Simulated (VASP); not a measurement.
A run of VASP 6.6.1 is set up as follows.

The input INCAR:

```
PREC = Accurate
ENCUT = 400
EDIFF = 1E-6
ISMEAR = 0
SIGMA = 0.05
LREAL = Auto
LASPH = T
NELM = 200
ALGO = Normal
ISIF = 2
LWAVE = F
LCHARG = F
ISPIN = 2
MAGMOM = 0 0 0 0 0 0 0 0 0 0 0 0 0 0 0 0 0 0 0 0 0 0 0 0 0 0 0 0.22 0 0 0 0 0 0 0 0
LORBIT = 11
GGA = PS
NBANDS = 90
GGA_COMPAT = F
NELMDL = -8
```

Contents of KPOINTS:

```
regular mesh
0
Gamma
  2 2 1
```

Contents of POSCAR:

```
Si21H11Cl4
1.0
    7.6791800000      0.0000000000      0.0000000000
    0.0000000000      7.6791800000      0.0000000000
    0.0000000000      0.0000000000     20.5543620000
H Si Cl
11 21 4
Direct
    0.4093920184      0.0000000000      0.0486514736
    0.0906079816      0.0000000000      0.0486514736
    0.9093920184      0.0000000000      0.0486514736
    0.5906079816      0.0000000000      0.0486514736
    0.4093920184      0.5000000000      0.0486514736
    0.0906079816      0.5000000000      0.0486514736
    0.9093920184      0.5000000000      0.0486514736
    0.5906079816      0.5000000000      0.0486514736
    0.8171868611      0.0570700257      0.4138829996
    0.2625276397      0.4499381444      0.4136153679
    0.7657903578      0.5133097544      0.4310004854
    0.2500000000      0.0000000000      0.0907593240
    0.7500000000      0.0000000000      0.0907593240
    0.2500000000      0.5000000000      0.0907593240
    0.7500000000      0.5000000000      0.0907593240
    0.2500307324      0.2515888415      0.1523122926
    0.7400435984      0.2459314666      0.1556426806
    0.2610369857      0.7522896976      0.1576047945
    0.7568302866      0.7498886600      0.1571920354
   -0.0013816579      0.2530378244      0.2126811331
    0.4868722963      0.2301675439      0.2215750603
    0.0104202532      0.7498975151      0.2221458394
    0.5118990569      0.7533902057      0.2261464987
    0.0262880933      0.0111560088      0.2802244604
    0.5360606211     -0.0635661620      0.3197908064
    0.0176405554      0.4923067307      0.2835255602
    0.5075704698      0.4874085514      0.2801322172
    0.2968379436      0.1101617621      0.3122070147
    0.7888007574      0.0987433554      0.3435208546
    0.2678878474      0.4073648489      0.3424302832
    0.7614695840      0.3965599192      0.3253384367
    0.7720233150      0.4241991984      0.4969723701
    0.5587941681      0.7621701796      0.4001447965
    0.5737646467      0.2480910722      0.4993338154
    1.0055888780      0.2991824648      0.5027248717
    0.7490916999      0.5882000422      0.5742486193
```

Potentials or basis: VASP PAW PBE potentials, release 64 (H, Si, Cl).

Command:

```bash
$ cat potpaw_PBE.64/H/POTCAR potpaw_PBE.64/Si/POTCAR potpaw_PBE.64/Cl/POTCAR > POTCAR
$ mpirun -np 1 vasp_std > vasp.out
```

Q: Predict the largest force.

A: 0.525 eV/Å.

Q: Predict the net moment.

A: 0.00 μB per cell.

Forces on the atoms (eV/Å):
```
H   -0.497 -0.059 -0.114
H    0.454 -0.128 -0.043
H   -0.462 -0.004 -0.071
H    0.462 -0.130 -0.040
H   -0.504  0.064 -0.131
H    0.453  0.190 -0.048
H   -0.421 -0.102  0.001
H    0.477  0.132 -0.074
H   -0.012  0.010  0.067
H   -0.015 -0.002  0.003
H    0.027 -0.099  0.254
Si   0.149 -0.082 -0.123
Si   0.096 -0.152  0.018
Si   0.323  0.345 -0.076
Si  -0.339 -0.115  0.373
Si   0.014  0.031 -0.057
Si   0.021 -0.012  0.031
Si  -0.017 -0.049  0.027
Si   0.009  0.026  0.015
Si  -0.061 -0.027 -0.009
Si  -0.227 -0.017  0.086
Si  -0.016  0.013 -0.001
Si   0.038 -0.007 -0.013
Si  -0.100 -0.038 -0.035
Si   0.046 -0.003  0.021
Si   0.079  0.039  0.102
Si  -0.054  0.096  0.091
Si   0.320  0.209 -0.224
Si   0.005 -0.063  0.028
Si   0.003  0.003  0.002
Si  -0.017 -0.111 -0.078
Si   0.039 -0.045 -0.113
Cl  -0.214  0.042  0.070
Cl  -0.029  0.030  0.073
Cl  -0.021 -0.016  0.097
Cl  -0.009  0.027 -0.108
```

Caveat: the k points lie up to 0.41 Å⁻¹ apart; there is no dipole correction, which matters where the two faces differ; the PAW data sets were made with another functional, which shifts forces and pressure a little.

Time and hardware: the PBEsol single point behind this (36 atoms in its input) needed 55 min (wall time) on one MPI rank of Intel Xeon 8259CL. The host was shared with other jobs.
